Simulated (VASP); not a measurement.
# CaB26P27 (a cell with a defect) in VASP: single point with PBE

Aim: the single point of CaB26P27 (a cell with a defect) with PBE.

Program: VASP 6.6.1. These are calculated values, not measurements. Logs are shortened: lines on timing, memory, paths and dates and some standing lists are left out, and cuts for length are marked.

**1. The cell of the first run**

The cell holds a defect, 54 atoms: a = 9.627 Å, b = 9.627 Å, c = 9.627 Å, α = 60.00°, β = 60.00°, γ = 60.00°.

**2. Single point, PBE, collinear spin**

The input, INCAR:

```
PREC     = Accurate       # precision mode
ENCUT    = 520            # plane-wave cutoff, eV
EDIFF    = 1E-6           # SCF threshold, eV
ISMEAR   = -1             # smearing method
SIGMA    = 0.01           # smearing width, eV
LREAL    = Auto         
LASPH    = True           # aspherical terms in the spheres
NELM     = 150            # most SCF steps
ALGO     = Normal         # electronic algorithm
ISIF     = 2              # what is computed and relaxed
LWAVE    = False          # write WAVECAR
LCHARG   = False          # write CHGCAR
ISPIN    = 2              # spin polarisation
MAGMOM   = 1 0 0 0 0 0 0 0 0 0 0 0 0 0 0 0 0 0 0 0 0 0 0 0 0 0 0 0 0 0 0 0 0 0 0 0 0 0 0 0 0 0 0 0 0 0 0 0 0 0 0 0 0 0 # initial moments
LORBIT   = 11             # projections on sites
GGA      = PE             # functional
NBANDS   = 148            # bands
LUSENCCL = False
```

The input, KPOINTS:

```
Automatic mesh
0
Gamma
  3 3 3
```

The input, POSCAR:

```
CaB26P27
1.0
    0.0000000000      6.8070000000      6.8070000000
    6.8070000000      0.0000000000      6.8070000000
    6.8070000000      6.8070000000      0.0000000000
Ca B P
1 26 27
Direct
    0.0000000000      0.0000000000      0.0000000000
   -0.0018051335     -0.0018051335      0.3391889603
   -0.0018051335     -0.0018051335      0.6644213067
   -0.0018051335      0.3391889603     -0.0018051335
   -0.0009771356      0.3336590452      0.3336590452
   -0.0018051335      0.3391889603      0.6644213067
   -0.0018051335      0.6644213067     -0.0018051335
   -0.0018051335      0.6644213067      0.3391889603
    0.0001473884      0.6666175372      0.6666175372
    0.3391889603     -0.0018051335     -0.0018051335
    0.3336590452     -0.0009771356      0.3336590452
    0.3391889603     -0.0018051335      0.6644213067
    0.3336590452      0.3336590452     -0.0009771356
    0.3336590452      0.3336590452      0.3336590452
    0.3334536018      0.3334536018      0.6665463982
    0.3391889603      0.6644213067     -0.0018051335
    0.3334536018      0.6665463982      0.3334536018
    0.3334536018      0.6665463982      0.6665463982
    0.6644213067     -0.0018051335     -0.0018051335
    0.6644213067     -0.0018051335      0.3391889603
    0.6666175372      0.0001473884      0.6666175372
    0.6644213067      0.3391889603     -0.0018051335
    0.6665463982      0.3334536018      0.3334536018
    0.6665463982      0.3334536018      0.6665463982
    0.6666175372      0.6666175372      0.0001473884
    0.6665463982      0.6665463982      0.3334536018
    0.6666175372      0.6666175372      0.6666175372
    0.1050775490      0.1050775490      0.1050775490
    0.0815840026      0.0815840026      0.4184159974
    0.1050775490      0.1050775490      0.6847673529
    0.0815840026      0.4184159974      0.0815840026
    0.0815840026      0.4184159974      0.4184159974
    0.0838518659      0.4166567698      0.7497456822
    0.1050775490      0.6847673529      0.1050775490
    0.0838518659      0.7497456822      0.4166567698
    0.0838518659      0.7497456822      0.7497456822
    0.4184159974      0.0815840026      0.0815840026
    0.4184159974      0.0815840026      0.4184159974
    0.4166567698      0.0838518659      0.7497456822
    0.4184159974      0.4184159974      0.0815840026
    0.4166929911      0.4166929911      0.4166929911
    0.4166929911      0.4166929911      0.7499210266
    0.4166567698      0.7497456822      0.0838518659
    0.4166929911      0.7499210266      0.4166929911
    0.4166567698      0.7497456822      0.7497456822
    0.6847673529      0.1050775490      0.1050775490
    0.7497456822      0.0838518659      0.4166567698
    0.7497456822      0.0838518659      0.7497456822
    0.7497456822      0.4166567698      0.0838518659
    0.7499210266      0.4166929911      0.4166929911
    0.7497456822      0.4166567698      0.7497456822
    0.7497456822      0.7497456822      0.0838518659
    0.7497456822      0.7497456822      0.4166567698
    0.7500000000      0.7500000000      0.7500000000
```

Potentials or basis: VASP PAW PBE potentials, release 64 (Ca_sv, B, P).

Launch:

```console
cat potpaw_PBE.64/Ca_sv/POTCAR potpaw_PBE.64/B/POTCAR potpaw_PBE.64/P/POTCAR > POTCAR
mpirun -np 1 vasp_std > vasp.out
```

OUTCAR:

```text
PREC = Accurate
   ENCUT = 520
   EDIFF = 1E-6
   ISMEAR = -1
   LREAL = Auto
   LASPH = True
   NELM = 150
   ISIF = 2
   ISPIN = 2
   LORBIT = 11
   GGA = PE

 ion  position               nearest neighbor table
   1  0.000  0.000  0.000-  28 2.48  30 2.48  34 2.48  46 2.48
   2  0.998  0.998  0.339-  28 1.90  29 1.93  35 1.95  47 1.95
   3  0.998  0.998  0.664-  30 1.90  29 1.93  36 1.95  48 1.95
   4  0.998  0.339  0.998-  28 1.90  31 1.93  33 1.95  49 1.95
   5  0.999  0.334  0.334-  50 1.96  31 1.98  32 1.98  29 1.98
   6  0.998  0.339  0.664-  30 1.90  32 1.93  51 1.95  33 1.95
[... 34 lines left out ...]
  41  0.417  0.417  0.417-  14 1.96  15 1.96  17 1.96  23 1.96
  42  0.417  0.417  0.750-  13 1.96  15 1.96  18 1.96  24 1.96
  43  0.417  0.750  0.084-  10 1.95  16 1.95  17 1.96  25 1.96
  44  0.417  0.750  0.417-  11 1.96  17 1.96  18 1.96  26 1.96
  45  0.417  0.750  0.750-  12 1.95  16 1.95  18 1.96  27 1.96
  46  0.685  0.105  0.105-  19 1.90  20 1.90  22 1.90   1 2.48  37 2.81  38 2.81  40 2.81
  47  0.750  0.084  0.417-   2 1.95  20 1.95  23 1.96  21 1.96
  48  0.750  0.084  0.750-   3 1.95  19 1.95  24 1.96  21 1.96
  49  0.750  0.417  0.084-   4 1.95  22 1.95  23 1.96  25 1.96
  50  0.750  0.417  0.417-   5 1.96  23 1.96  24 1.96  26 1.96
  51  0.750  0.417  0.750-   6 1.95  22 1.95  24 1.96  27 1.96
  52  0.750  0.750  0.084-   7 1.95  19 1.95  26 1.96  25 1.96
  53  0.750  0.750  0.417-   8 1.95  20 1.95  26 1.96  27 1.96
  54  0.750  0.750  0.750-   9 1.97  21 1.97  25 1.97  27 1.97

  LATTYP: Found a face centered cubic cell.
 ALAT       =    13.6140000000

  Lattice vectors:

 A1 = (   0.0000000000,   6.8070000000,   6.8070000000)
 A2 = (   6.8070000000,   0.0000000000,   6.8070000000)
 A3 = (   6.8070000000,   6.8070000000,   0.0000000000)

Analysis of symmetry for initial positions (statically):
=====================================================================
 Subroutine PRICEL returns:
 Original cell was already a primitive cell.

 Routine SETGRP: Setting up the symmetry group for a
 face centered cubic supercell.

 Subroutine GETGRP returns: Found 24 space group operations
 (whereof 24 operations were pure point group operations)
 out of a pool of 48 trial point group operations.

The static configuration has the point symmetry T_d .

Analysis of symmetry for dynamics (positions and initial velocities):
=====================================================================
 Subroutine PRICEL returns:
 Original cell was already a primitive cell.

 Routine SETGRP: Setting up the symmetry group for a
 face centered cubic supercell.

 Subroutine GETGRP returns: Found 24 space group operations
 (whereof 24 operations were pure point group operations)
 out of a pool of 48 trial point group operations.

The dynamic configuration has the point symmetry T_d .

Analysis of structural, dynamic, and magnetic symmetry:
=====================================================================
 Subroutine PRICEL returns:
 Original cell was already a primitive cell.

 Routine SETGRP: Setting up the symmetry group for a
 face centered cubic supercell.

 Subroutine GETGRP returns: Found 24 space group operations
 (whereof 24 operations were pure point group operations)
 out of a pool of 48 trial point group operations.

The overall configuration has the point symmetry T_d .

 Subroutine INISYM returns: Found 24 space group operations
 (whereof 24 operations are pure point group operations),
 and found     1 'primitive' translations

----------------------------------------------------------------------------------------

                                     Primitive cell

  volume of cell :     630.8081

  direct lattice vectors                    reciprocal lattice vectors
     0.000000000  6.807000000  6.807000000    -0.073453798  0.073453798  0.073453798
     6.807000000  0.000000000  6.807000000     0.073453798 -0.073453798  0.073453798
     6.807000000  6.807000000  0.000000000     0.073453798  0.073453798 -0.073453798

  length of vectors
     9.626551719  9.626551719  9.626551719     0.127225709  0.127225709  0.127225709

  position of ions in fractional coordinates (direct lattice)
[... 162 lines left out ...]
   EDIFF  = 0.1E-05   stopping-criterion for ELM
   LREAL  =      T    real-space projection
   EDIFFG = 0.1E-04   stopping-criterion for IOM
   NSW    =      0    number of steps for IOM
   IBRION =     -1    ionic relax: 0-MD 1-quasi-New 2-CG
   NFREE  =      0    steps in history (QN), initial steepest desc. (CG)
   ISIF   =      2    stress and relaxation
   ISYM   =      2    0-nonsym 1-usesym 2-fastsym
   POTIM  = 0.5000    time-step for ionic-motion
   TEBEG  =    0.0;   TEEND  =   0.0 temperature during run
   PSTRESS=    0.0 pullay stress
   NELECT =     223.0000    total number of electrons
   NUPDOWN=      -1.0000    fix difference up-down
   EMIN   =  10.00;   EMAX   =-10.00  energy-range for DOS
   EFERMI =   0.00;   METHOD = LEGACY
   ISMEAR =    -1;   SIGMA  =   0.01  broadening in eV -4-tet -1-fermi 0-gaus
   EFERMI_NEDOS =   21; number of points for ismear=-14 and -15
   IALGO  =     38    algorithm
   IMIX   =      4    mixing-type and parameters
     AMIX     =   0.40;   BMIX     =  1.00
     AMIX_MAG =   1.60;   BMIX_MAG =  1.00
  volume/ion in A,a.u.               =      11.68        78.83
  Fermi-wavevector in a.u.,A,eV,Ry     =   1.157561  2.187474 18.231105  1.339948
  Thomas-Fermi vector in A             =   2.294172
   LORBIT       =     11    0 simple, 1 ext, 2 COOP (PROOUT), +10 PAW based schemes
   GGA     = PE    functional components
   LHFCALC =     F    Hartree Fock is set to
   AEXX    =    0.0000 exact exchange contribution
   IVDW    =     0    specifies the selected vdW correction
   LEPSILON=     F    determine dielectric tensor
   LRPA    =     F    only Hartree local field effects (RPA)
 spin polarized calculation
  energy-cutoff  :      520.00
  volume of cell :      630.81
 maximum number of plane-waves:     17033
   NGX = 35   NGY = 35   NGZ = 35

 number of electron     223.0000003 magnetization       0.0048031

 Free energy of the ion-electron system (eV)
  ---------------------------------------------------
  ext. energy  EPLUGINS =         0.00000000
  ---------------------------------------------------
  free energy    TOTEN  =      -337.63498490 eV

  energy without entropy =     -337.63161218  energy(sigma->0) =     -337.63329854

 E-fermi :   8.1566     XC(G=0): -10.9676

 val. band max:        8.1375302939   @ k =   0.3333   0.3333   0.0000
 cond. band min:       8.2488415212   @ k =  -0.3333   0.3333   0.0000
 fundamental gap:      0.1113112273
 Fermi energy:         8.1566331008

 spin component 1

 k-point     1 :       0.0000    0.0000    0.0000
  band No.  band energies     occupation
      1     -31.7589      1.00000
      2     -13.0478      1.00000
      3     -13.0478      1.00000
      4     -13.0478      1.00000
      5      -8.0124      1.00000
      6      -6.2883      1.00000
[... 493 lines left out ...]
    122      10.7221      0.00000
    123      10.7286      0.00000
 Fermi energy:         8.1566331008

 spin component 2

 k-point     1 :       0.0000    0.0000    0.0000
  band No.  band energies     occupation
      1     -31.7586      1.00000
      2     -13.0475      1.00000
      3     -13.0475      1.00000
      4     -13.0475      1.00000
      5      -8.0123      1.00000
      6      -6.2882      1.00000
[... 493 lines left out ...]
    122      10.7222      0.00000
    123      10.7287      0.00000
 [bands above 123 left out]

------------------------ aborting loop because EDIFF is reached ----------------------------------------

  FORCE on cell =-STRESS in cart. coord.  units (eV):
  Direction    XX          YY          ZZ          XY          YZ          ZX
  --------------------------------------------------------------------------------------
  -------------------------------------------------------------------------------------
  Total       25.9726431     25.9726431     25.9726431      0.0000000      0.0000000     -0.0000000
  in kB       65.9674176     65.9674176     65.9674176      0.0000000      0.0000000     -0.0000000
  external PRESSURE =      65.9674176 kB  Pullay stress =       0.0000000 kB

 VOLUME and BASIS-vectors are now :
 -----------------------------------------------------------------------------
  energy-cutoff  :      520.00
  volume of cell :      630.81
      direct lattice vectors                 reciprocal lattice vectors
     0.000000000  6.807000000  6.807000000    -0.073453798  0.073453798  0.073453798
     6.807000000  0.000000000  6.807000000     0.073453798 -0.073453798  0.073453798
     6.807000000  6.807000000  0.000000000     0.073453798  0.073453798 -0.073453798

 POSITION                                       TOTAL-FORCE (eV/Angst)
 -----------------------------------------------------------------------------------
      0.00000      0.00000      0.00000         0.000000      0.000000      0.000000
      9.10357      9.10357     13.58942        -0.003651     -0.003651      0.000958
     11.31743     11.31743     13.58942         0.003651      0.003651      0.000958
      9.10357     13.58942      9.10357        -0.003651      0.000958     -0.003651
      4.54243      9.07157      9.07157        -0.001908      0.001908      0.001908
      6.83158     11.31743      9.10357        -0.000958      0.003651     -0.003651
[... 46 lines left out ...]
      7.93970      7.93970     10.20704         0.007274      0.007274      0.009046
     10.21050     10.21050     10.21050         0.000000      0.000000      0.000000
 -----------------------------------------------------------------------------------
    total drift:                                0.000003      0.000003      0.000003

  FREE ENERGIE OF THE ION-ELECTRON SYSTEM (eV)
  ---------------------------------------------------
  free  energy   TOTEN  =      -337.6349849031 eV

  energy  without entropy=     -337.6316121829  energy(sigma->0) =     -337.63329854

 total charge

# of ion       s       p       d       tot
------------------------------------------
    1        2.088   5.877   0.504   8.469
    2        0.678   1.311   0.000   1.989
    3        0.678   1.311   0.000   1.989
    4        0.678   1.311   0.000   1.989
    5        0.668   1.257   0.000   1.924
    6        0.678   1.311   0.000   1.989
[... 46 lines left out ...]
   53        0.992   1.576   0.000   2.569
   54        0.993   1.573   0.000   2.567
--------------------------------------------------
tot         46.498  82.144   0.504 129.146

 magnetization (x)

# of ion       s       p       d       tot
------------------------------------------
    1        0.000   0.000   0.000   0.000
    2        0.000   0.000   0.000   0.000
    3        0.000   0.000   0.000   0.000
    4        0.000   0.000   0.000   0.000
    5       -0.000  -0.000   0.000  -0.000
    6        0.000   0.000   0.000   0.000
[... 46 lines left out ...]
   53        0.000   0.000   0.000   0.000
   54       -0.000   0.000   0.000   0.000
--------------------------------------------------
tot          0.000   0.002   0.000   0.002
```

It took 4.6 min on 1 × NVIDIA H100 80GB with 1 thread of Intel Xeon Platinum 8481C at 2.70GHz (Sapphire Rapids), shared host; peak memory 1.9 GiB.

What came out:

- Free energy: -337.6350 eV
- Pressure: 6.6 GPa
- Largest force: 0.020 eV/Å
- Net moment: 0.00 μB per cell
- Valence electrons inside the program's atomic spheres: Ca 8.47; B 1.99, 1.92, 1.94, 1.95 (each value once); P 2.68, 2.55, 2.57 (each value once)

Forces in eV/Å, atoms in the order of the input:
```
Ca   0.000  0.000  0.000
B   -0.004 -0.004  0.001
B    0.004  0.004  0.001
B   -0.004  0.001 -0.004
B   -0.002  0.002  0.002
B   -0.001  0.004 -0.004
B    0.004  0.001  0.004
B   -0.001 -0.004  0.004
B    0.000  0.000  0.000
B    0.001 -0.004 -0.004
B    0.002 -0.002  0.002
B    0.004 -0.001 -0.004
B    0.002  0.002 -0.002
B   -0.002 -0.002 -0.002
B    0.000  0.000  0.007
B    0.004 -0.004 -0.001
B    0.000  0.007  0.000
B   -0.007  0.000  0.000
B    0.001  0.004  0.004
B   -0.004 -0.001  0.004
B    0.000  0.000  0.000
B   -0.004  0.004 -0.001
B    0.007  0.000  0.000
B    0.000 -0.007  0.000
B    0.000  0.000  0.000
B    0.000  0.000 -0.007
B    0.000  0.000  0.000
P    0.012  0.012  0.012
P    0.000  0.000  0.008
P   -0.012 -0.012  0.012
P    0.000  0.008  0.000
P   -0.008  0.000  0.000
P    0.007 -0.007 -0.009
P   -0.012  0.012 -0.012
P    0.007 -0.009 -0.007
P    0.009 -0.007 -0.007
P    0.008  0.000  0.000
P    0.000 -0.008  0.000
P   -0.007  0.007 -0.009
P    0.000  0.000 -0.008
P   -0.003 -0.003 -0.003
P    0.003  0.003 -0.003
P   -0.007 -0.009  0.007
P    0.003 -0.003  0.003
P    0.009  0.007  0.007
P    0.012 -0.012 -0.012
P   -0.009  0.007 -0.007
P   -0.007  0.009 -0.007
P   -0.009 -0.007  0.007
P   -0.003  0.003  0.003
P    0.007  0.009  0.007
P   -0.007 -0.007  0.009
P    0.007  0.007  0.009
P    0.000  0.000  0.000
```
